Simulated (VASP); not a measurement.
Runs of VASP 6.6.1 on C. The structure is that of space group Fd-3m (No. 227), or close to it. The cells are those of the table. 

```csv
task,cell,k mesh,gap on the mesh (eV),pressure (GPa)
relaxation of cell and atoms,"relaxed to 8 GPa from a = 2.504 Å, angles 60.0°, 2 atoms",18 × 18 × 18,4.20,8.0
relaxation of cell and atoms,"relaxed to 4 GPa from a = 2.508 Å, angles 60.0°, 2 atoms",18 × 18 × 18,4.19,4.1
single point,"a = 2.508 Å, angles 60.0°, 2 atoms",12 × 12 × 12,4.19,4.1
relaxation of cell and atoms,"relaxed to 0.96 GPa from a = 2.511 Å, angles 60.0°, 2 atoms",18 × 18 × 18,4.17,1.0
single point,"a = 2.508 Å, angles 60.0°, 2 atoms",18 × 18 × 18,4.19,4.1
relaxation of cell and atoms,"relaxed to 2.4 GPa from a = 2.508 Å, angles 60.0°, 2 atoms",18 × 18 × 18,(a),2.4
relaxation of cell and atoms,"relaxed to 1e-06 GPa from a = 2.513 Å, angles 60.0°, 2 atoms",18 × 18 × 18,4.17,0.0
single point,"a = 2.500 Å, angles 60.0°, 2 atoms",18 × 18 × 18,4.20,8.1
```

Alike in all rows: level PBE+D3(BJ); potentials or basis VASP PAW PBE potentials, release 64 (C); no spin polarisation; cutoff (eV) 600; smearing gaussian 0.02 eV.

Problem. Fill in the values left out.

Solution. (a) 4.18.

Caveats: the cell is relaxed towards a set pressure, so the run minimises the enthalpy, not the energy (at least some runs); the cell stands under pressure (at least some runs); the relaxation stopped at its first step, so nothing moved (at least some runs).

A k mesh can miss the band edges.

Wall-clock times with 2 atoms in the input: PBE+D3(BJ) single point (3 runs), 12 to 28 s each; PBE+D3(BJ) cell relaxation (5 runs), 20 to 44 s each. They ran on one MPI rank of Intel Xeon (Emerald Rapids) or Intel Xeon 8481C. Launch command: `mpirun -np 1 vasp_std > vasp.out`. The times give a sense of scale, and aren't a controlled comparison. The hosts were shared with other jobs.
